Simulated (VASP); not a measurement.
Wanted: the native input for a VASP 6.6.1 run.

```yaml
Task: electric field gradients
Functional: PBE
Potentials_or_basis: VASP PAW PBE potentials, release 64 (Ga_d)
Cutoff: 400 eV
k_mesh: 14 × 14 × 16
Occupations: fermi-dirac, width 0.05 eV
Spin: no spin polarisation
Dipole_correction: no
Further_INCAR_settings: ALGO = Normal; EDIFF = 1e-08; NBANDS = 12; ISYM = 0
```

The structure of Ga lies in POSCAR:

```
Ga
1.0
   -1.4040000000      1.4040000000      2.2958700000
    1.4040000000     -1.4040000000      2.2958700000
    1.4040000000      1.4040000000     -2.2958700000
Ga
1
Direct
    0.0000000000      0.0000000000      0.0000000000
```

This cell differs from its parent crystal: zz strain of +3 %.

The input as run:

INCAR

```
PREC = Accurate
ENCUT = 400
EDIFF = 1E-8
ISMEAR = -1
SIGMA = 0.05
LREAL = F
LASPH = T
NELM = 120
ALGO = Normal
ISIF = 2
LWAVE = F
LCHARG = F
GGA = PE
LEFG = T
ISYM = 0
NBANDS = 12
GGA_COMPAT = F
```

KPOINTS

```
regular mesh
0
Gamma
  14 14 16
```

Potentials or basis: VASP PAW PBE potentials, release 64 (Ga_d).

Command:

```sh
$ cat potpaw_PBE.64/Ga_d/POTCAR > POTCAR
$ mpirun -np 1 vasp_std > vasp.out
```

Results of the run:

| Item | Value |
| --- | --- |
| Pressure | 2.1 GPa |
| Band gap on the k mesh | zero (an odd number of electrons rules out a gap without spin polarisation) |
| Largest electric field gradient by atom | Ga +23.6 V/Å² |

Caveat: the cell differs from its parent crystal (zz strain of +3 %); without QUAD_EFG the Cq values of the log hold for a quadrupole moment of 1 mb, not for the nuclei.

Wall time 4.3 min on 1 thread of Oxide Virtual Turin-like Processor, on a shared host, peak memory 0.28 GiB.
